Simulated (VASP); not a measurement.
# Zn12H (a cell with a defect) in VASP: single point with PBE

Aim: the single point of Zn12H (a cell with a defect) with PBE.

All numbers are computed with VASP 6.6.1; they aren't measurements. Logs are shortened: lines on timing, memory, paths and dates and some standing lists are left out, and cuts for length are marked.

### Step 1. The cell of the first run

The cell holds a defect, 13 atoms: a = 5.320 Å, b = 7.980 Å, c = 4.937 Å, α = 90.00°, β = 90.00°, γ = 120.00°.

### Step 2. Single point, PBE

File INCAR:

```
SYSTEM = Zn12H
ALGO = Normal
EDIFF = 1E-6
ENCUT = 520
GGA = PE
ISIF = 2
ISMEAR = -1
LASPH = .TRUE.
LCHARG = .FALSE.
LREAL = .FALSE.
LWAVE = .FALSE.
NBANDS = 84
NELM = 60
PREC = Accurate
SIGMA = 0.15
```

File KPOINTS:

```
k-points
0
G
  4 3 3
  0 0 0
```

File POSCAR:

```
Zn12H
1.0
    5.3200000000      0.0000000000      0.0000000000
   -3.9900000000      6.9108830000      0.0000000000
    0.0000000000      0.0000000000      4.9369600000
Zn H
12 1
Direct
   -0.0013967665     -0.0022859814      0.0075884327
    0.1619660948      0.2158219812      0.5222074426
   -0.0102028021      0.3304928971     -0.0222398647
    0.1642512828      0.5588446861      0.5212487025
    0.0003049137      0.6674869377      0.0232331577
    0.1709434262      0.8917765228      0.5030099110
    0.4970267168     -0.0011106108     -0.0044075448
    0.6671467010      0.2219600273      0.4770306124
    0.5041143383      0.3310398737     -0.0214453590
    0.6774976467      0.5606460948      0.5236739974
    0.5042002128      0.6736172444     -0.0157717647
    0.6667916111      0.8894433558      0.4872764434
    0.3225831243      0.4286268713      0.2424822335
```

Potentials or basis: VASP PAW PBE potentials, release 64 (Zn, H).

Launch:

```bash
cat potpaw_PBE.64/Zn/POTCAR potpaw_PBE.64/H/POTCAR > POTCAR
mpirun -np 1 vasp_std > vasp.out
```

OUTCAR:

```text
SYSTEM = Zn12H
   EDIFF = 1E-6
   ENCUT = 520
   GGA = PE
   ISIF = 2
   ISMEAR = -1
   LASPH = .TRUE.
   LREAL = .FALSE.
   NELM = 60
   PREC = Accurate

 ion  position               nearest neighbor table
   1  0.999  0.998  0.008-  11 2.61   5 2.64   7 2.65   7 2.67   9 2.68   3 2.68  12 2.82   2 2.83
                             6 2.88   6 2.92   2 2.95  12 2.99
   2  0.162  0.216  0.522-   6 2.61  12 2.63   8 2.67   8 2.67   4 2.73  10 2.75   9 2.75   3 2.75
                             1 2.83   1 2.95
   3  0.990  0.330  0.978-   9 2.59   7 2.64   5 2.67   1 2.68   9 2.73  11 2.74   4 2.75   2 2.75
                             8 2.88   8 2.88
   4  0.164  0.559  0.521-  10 2.60   6 2.64  12 2.66   8 2.68  10 2.72   2 2.73   3 2.75  11 2.77
                             5 2.88   5 2.90
   5  0.000  0.667  0.023-   1 2.64   7 2.65  11 2.66  11 2.67   3 2.67   9 2.67   6 2.83  10 2.88
                             4 2.88  10 2.88   4 2.90   6 3.00
   6  0.171  0.892  0.503-   2 2.61  10 2.64   8 2.64   4 2.64  12 2.65  12 2.67   5 2.83   7 2.86
                             1 2.88   7 2.92   1 2.92   5 3.00
   7  0.497  0.999  0.996-  11 2.62   9 2.63   3 2.64   5 2.65   1 2.65   1 2.67   8 2.83   6 2.86
                            12 2.87   6 2.92  12 2.94   8 2.99
   8  0.667  0.222  0.477-   6 2.64  12 2.65   2 2.67   2 2.67   4 2.68  10 2.69   7 2.83   3 2.88
                             3 2.88   9 2.88   9 2.90   7 2.99
   9  0.504  0.331  0.979-   3 2.59   7 2.63   5 2.67   1 2.68  11 2.73   3 2.73   2 2.75  10 2.75
                             8 2.88   8 2.90
  10  0.677  0.561  0.524-   4 2.60   6 2.64  12 2.66   8 2.69   4 2.72   2 2.75   9 2.75  11 2.77
                             5 2.88   5 2.88
  11  0.504  0.674  0.984-   1 2.61   7 2.62   5 2.66   5 2.67   9 2.73   3 2.74  10 2.77   4 2.77
                            12 2.87  12 2.90
  12  0.667  0.889  0.487-   2 2.63   6 2.65   8 2.65  10 2.66   4 2.66   6 2.67   1 2.82  11 2.87
                             7 2.87  11 2.90   7 2.94   1 2.99
  13  0.323  0.429  0.242-

  LATTYP: Found a simple monoclinic cell.
 ALAT       =     5.3200000000
 B/A-ratio  =     0.9280000000
 C/A-ratio  =     1.3228757068
 COS(beta)  =    -0.1889822292

  Lattice vectors:

 A1 = (   5.3200000000,   0.0000000000,   0.0000000000)
 A2 = (   0.0000000000,   0.0000000000,   4.9369600000)
 A3 = (  -1.3300000000,  -6.9108830000,   0.0000000000)

Analysis of symmetry for initial positions (statically):
=====================================================================
 Subroutine PRICEL returns:
 Original cell was already a primitive cell.

 Routine SETGRP: Setting up the symmetry group for a
 simple monoclinic supercell.

 Subroutine GETGRP returns: Found  1 space group operations
 (whereof  1 operations were pure point group operations)
 out of a pool of  4 trial point group operations.

The static configuration has the point symmetry C_1 .

Analysis of symmetry for dynamics (positions and initial velocities):
=====================================================================
 Subroutine PRICEL returns:
 Original cell was already a primitive cell.

 Routine SETGRP: Setting up the symmetry group for a
 simple monoclinic supercell.

 Subroutine GETGRP returns: Found  1 space group operations
 (whereof  1 operations were pure point group operations)
 out of a pool of  4 trial point group operations.

The dynamic configuration has the point symmetry C_1 .

 Subroutine INISYM returns: Found  1 space group operations
 (whereof  1 operations are pure point group operations),
 and found     1 'primitive' translations

----------------------------------------------------------------------------------------

                                     Primitive cell

  volume of cell :     181.5118

  direct lattice vectors                    reciprocal lattice vectors
     5.320000000  0.000000000  0.000000000     0.187969925  0.108524482  0.000000000
    -3.990000000  6.910883000  0.000000000     0.000000000  0.144699310  0.000000000
     0.000000000  0.000000000  4.936960000     0.000000000  0.000000000  0.202553798

  length of vectors
     5.320000000  7.980000241  4.936960000     0.217048971  0.144699310  0.202553798

  position of ions in fractional coordinates (direct lattice)
[... 39 lines left out ...]

  Cartesian coordinates                     Fractional coordinates (reciprocal lattice)
     0.046992481  0.027131121  0.000000000     0.250000000  0.000000000  0.000000000
     0.000000000  0.048233103  0.000000000     0.000000000  0.333333333  0.000000000
     0.000000000  0.000000000  0.067517933     0.000000000  0.000000000  0.333333333

  Length of vectors
     0.054262243  0.048233103  0.067517933

  Shift w.r.t. Gamma in fractional coordinates (k-lattice)
     0.000000000  0.000000000  0.000000000

 Subroutine IBZKPT returns following result:
 ===========================================

 Found     19 irreducible k-points:

 Following reciprocal coordinates:
            Coordinates               Weight
  0.000000  0.000000  0.000000      1.000000
  0.250000  0.000000  0.000000      2.000000
  0.500000  0.000000  0.000000      1.000000
  0.000000  0.333333  0.000000      2.000000
  0.250000  0.333333  0.000000      2.000000
  0.500000  0.333333  0.000000      2.000000
[... 11 lines left out ...]
 -0.250000  0.333333  0.333333      2.000000
  0.250000 -0.333333  0.333333      2.000000
   k-points           NKPTS =     19   k-points in BZ     NKDIM =     19   number of bands    NBANDS=     84
   number of dos      NEDOS =    301   number of ions     NIONS =     13
   total plane-waves  NPLWV =  96000
   dimension x,y,z NGX =    40 NGY =   60 NGZ =   40
   dimension x,y,z NGXF=    80 NGYF=  120 NGZF=   80
   ions per type =              12   1
   NGX,Y,Z   is equivalent  to a cutoff of  12.50, 12.50, 13.47 a.u.
   NGXF,Y,Z  is equivalent  to a cutoff of  25.00, 25.00, 26.94 a.u.
 SYSTEM =  Zn12H
   PREC   = accura    normal or accurate (medium, high low for compatibility)
   ISTART =      0    job   : 0-new  1-cont  2-samecut
   ICHARG =      2    charge: 1-file 2-atom 10-const
   ISPIN  =      1    spin polarized calculation?
   LNONCOLLINEAR =      F non collinear calculations
   LSORBIT =      F    spin-orbit coupling
   LASPH  =      T    aspherical Exc in radial PAW
   ENCUT  =  520.0 eV  38.22 Ry    6.18 a.u.   9.89 14.84  9.18*2*pi/ulx,y,z
   NELM   =     60;   NELMIN=  2; NELMDL= -5     # of ELM steps
   EDIFF  = 0.1E-05   stopping-criterion for ELM
   LREAL  =      F    real-space projection
   EDIFFG = 0.1E-04   stopping-criterion for IOM
   NSW    =      0    number of steps for IOM
   IBRION =     -1    ionic relax: 0-MD 1-quasi-New 2-CG
   NFREE  =      0    steps in history (QN), initial steepest desc. (CG)
   ISIF   =      2    stress and relaxation
   ISYM   =      2    0-nonsym 1-usesym 2-fastsym
   POTIM  = 0.5000    time-step for ionic-motion
   TEBEG  =    0.0;   TEEND  =   0.0 temperature during run
   PSTRESS=    0.0 pullay stress
   NELECT =     145.0000    total number of electrons
   NUPDOWN=      -1.0000    fix difference up-down
   EMIN   =  10.00;   EMAX   =-10.00  energy-range for DOS
   EFERMI =   0.00;   METHOD = LEGACY
   ISMEAR =    -1;   SIGMA  =   0.15  broadening in eV -4-tet -1-fermi 0-gaus
   EFERMI_NEDOS =   21; number of points for ismear=-14 and -15
   IALGO  =     38    algorithm
   IMIX   =      4    mixing-type and parameters
     AMIX     =   0.40;   BMIX     =  1.00
     AMIX_MAG =   1.60;   BMIX_MAG =  1.00
  volume/ion in A,a.u.               =      13.96        94.22
  Fermi-wavevector in a.u.,A,eV,Ry     =   1.519017  2.870525 31.394246  2.307412
  Thomas-Fermi vector in A             =   2.628059
   LORBIT       =      0    0 simple, 1 ext, 2 COOP (PROOUT), +10 PAW based schemes
   GGA     = PE    functional components
   LHFCALC =     F    Hartree Fock is set to
   AEXX    =    0.0000 exact exchange contribution
   IVDW    =     0    specifies the selected vdW correction
   LEPSILON=     F    determine dielectric tensor
   LRPA    =     F    only Hartree local field effects (RPA)
 non-spin polarized calculation
  energy-cutoff  :      520.00
  volume of cell :      181.51
 maximum number of plane-waves:      4902
   NGX = 19   NGY = 29   NGZ = 19

 number of electron     145.0000004 magnetization

 Free energy of the ion-electron system (eV)
  ---------------------------------------------------
  ext. energy  EPLUGINS =         0.00000000
  ---------------------------------------------------
  free energy    TOTEN  =       -15.65760339 eV

  energy without entropy =      -15.41594524  energy(sigma->0) =      -15.53677432

 E-fermi :   3.3610     XC(G=0): -11.6529

 val. band max:        3.2995036219   @ k =   0.5000   0.0000   0.0000
 cond. band min:       3.3688362264   @ k =   0.5000   0.0000   0.3333
 fundamental gap:      0.0693326045
 Fermi energy:         3.3610096913

 k-point     1 :       0.0000    0.0000    0.0000
  band No.  band energies     occupation
      1      -7.5769      2.00000
      2      -5.5535      2.00000
      3      -5.3970      2.00000
      4      -5.2036      2.00000
      5      -5.1701      2.00000
      6      -5.1203      2.00000
[... 1642 lines left out ...]
     83       8.9669      0.00000
     84       9.1902      0.00000

------------------------ aborting loop because EDIFF is reached ----------------------------------------

  FORCE on cell =-STRESS in cart. coord.  units (eV):
  Direction    XX          YY          ZZ          XY          YZ          ZX
  --------------------------------------------------------------------------------------
  -------------------------------------------------------------------------------------
  Total        4.8641827      0.9294057      2.9407637     -0.4541634      0.1919517      0.0682689
  in kB       42.9354163      8.2037253     25.9576833     -4.0088326      1.6943289      0.6025992
  external PRESSURE =      25.6989416 kB  Pullay stress =       0.0000000 kB

 VOLUME and BASIS-vectors are now :
 -----------------------------------------------------------------------------
  energy-cutoff  :      520.00
  volume of cell :      181.51
      direct lattice vectors                 reciprocal lattice vectors
     5.320000000  0.000000000  0.000000000     0.187969925  0.108524482  0.000000000
    -3.990000000  6.910883000  0.000000000     0.000000000  0.144699310  0.000000000
     0.000000000  0.000000000  4.936960000     0.000000000  0.000000000  0.202553798

 POSITION                                       TOTAL-FORCE (eV/Angst)
 -----------------------------------------------------------------------------------
      1.33169      6.89508      0.03746         0.002226      0.002755      0.000097
      0.00053      1.49152      2.57812        -0.003376      0.017427     -0.002778
      3.94705      2.28400      4.82716         0.019504      0.013354      0.007748
     -1.35597      3.86211      2.57338         0.016242     -0.003299     -0.012919
     -2.66165      4.61292      0.11470         0.002372     -0.007704      0.019052
     -2.64877      6.16296      2.48334        -0.000315      0.005488     -0.002142
     -1.34139      6.90321      4.91520        -0.001311     -0.001669      0.001564
      2.66360      1.53394      2.35508        -0.000090      0.006329     -0.018887
      1.36104      2.28778      4.83109        -0.024356      0.012403      0.019514
      1.36731      3.87456      2.58536        -0.015825     -0.001405      0.002829
     -0.00539      4.65529      4.85910        -0.002121     -0.011523      0.001817
     -0.00155      6.14684      2.40566         0.000448     -0.007270     -0.004962
      0.00592      2.96219      1.19713         0.006602     -0.024887     -0.010931
 -----------------------------------------------------------------------------------
    total drift:                                0.000102      0.000748     -0.001034

  FREE ENERGIE OF THE ION-ELECTRON SYSTEM (eV)
  ---------------------------------------------------
  free  energy   TOTEN  =       -15.6576033869 eV

  energy  without entropy=      -15.4159452433  energy(sigma->0) =      -15.53677432
```

Wall time 5.1 min (1 thread of Intel Xeon 8481C, shared host); peak memory 0.41 GiB.

Results:

```yaml
Free_energy: -15.6576 eV
Pressure: 2.6 GPa
Largest_force: 0.034 eV/Å
Band_gap_on_the_k_mesh: zero (an odd number of electrons rules out a gap without spin polarisation)
```

Forces in eV/Å, atoms in the order of the input:
```
Zn   0.002  0.003  0.000
Zn  -0.003  0.017 -0.003
Zn   0.020  0.013  0.008
Zn   0.016 -0.003 -0.013
Zn   0.002 -0.008  0.019
Zn   0.000  0.005 -0.002
Zn  -0.001 -0.002  0.002
Zn   0.000  0.006 -0.019
Zn  -0.024  0.012  0.020
Zn  -0.016 -0.001  0.003
Zn  -0.002 -0.012  0.002
Zn   0.000 -0.007 -0.005
H    0.007 -0.025 -0.011
```

Stress tensor (GPa, compression positive):
```
 4.29 -0.40  0.06
-0.40  0.82  0.17
 0.06  0.17  2.60
```

Caveat: the k points lie up to 0.42 Å⁻¹ apart, too coarse for converged energies and pressures of a metal.

The gap in the log of VASP goes by the Fermi energy; the results here count the filled bands.